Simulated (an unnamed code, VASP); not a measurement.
**Li2Se: VASP beside the unnamed code**

```
Li Se
1.0
     0.00000    2.99346    2.99346
     2.99346    0.00000    2.99346
     2.99346    2.99346    0.00000
Li Se
2 1
Direct
  0.25000 0.25000 0.25000
  0.75000 0.75000 0.75000
  0.00000 0.00000 0.00000
```

Alike in both runs: task single point; functional HSE06; k mesh 6 × 6 × 6; no spin polarisation.

|  | VASP | unnamed code |
| --- | --- | --- |
| version | VASP 6.6.1 | unnamed code |
| potentials or method | VASP PAW PBE potentials, release 64 (Li_sv, Se) | plane waves, PAW |
| plane-wave cutoff (eV) | 650 | 420 |
| occupations | gaussian, width 0.01 eV | fixed |
| valence electrons in the cell | 12 | 22 |

```tsv
	VASP	unnamed code	unnamed code less VASP
gap on the k mesh at the Fermi level (eV)	3.83	3.82	-0.009
pressure (GPa)	-0.5	-0.3	+0.23
```

VASP's potentials hold 12 valence electrons a cell and the unnamed code's 22, so a difference there can come from the potentials and not from the codes. The unnamed code's warnings: stress exchange threshold loose, stress scf threshold loose.

Time and hardware:

|  | VASP | unnamed code |
| --- | --- | --- |
| wall time | not given | 66 s |
| run on | 1 core | 2 threads |
| processor | Intel Xeon Platinum 8488C (Sapphire Rapids) | Arm Neoverse V1 |
| launch command | `mpirun -np 1 vasp_std > vasp.out` | `dft run input.yaml --threads 2 --pin off --max-ram 2211MiB --backend cpu --events-out ev --progress --plain --runs-dir out` |

Each run was timed once on a shared host, so it is rough. A time includes anything else that the run computed. The unnamed code was a development build. These times show the scale of the cost.
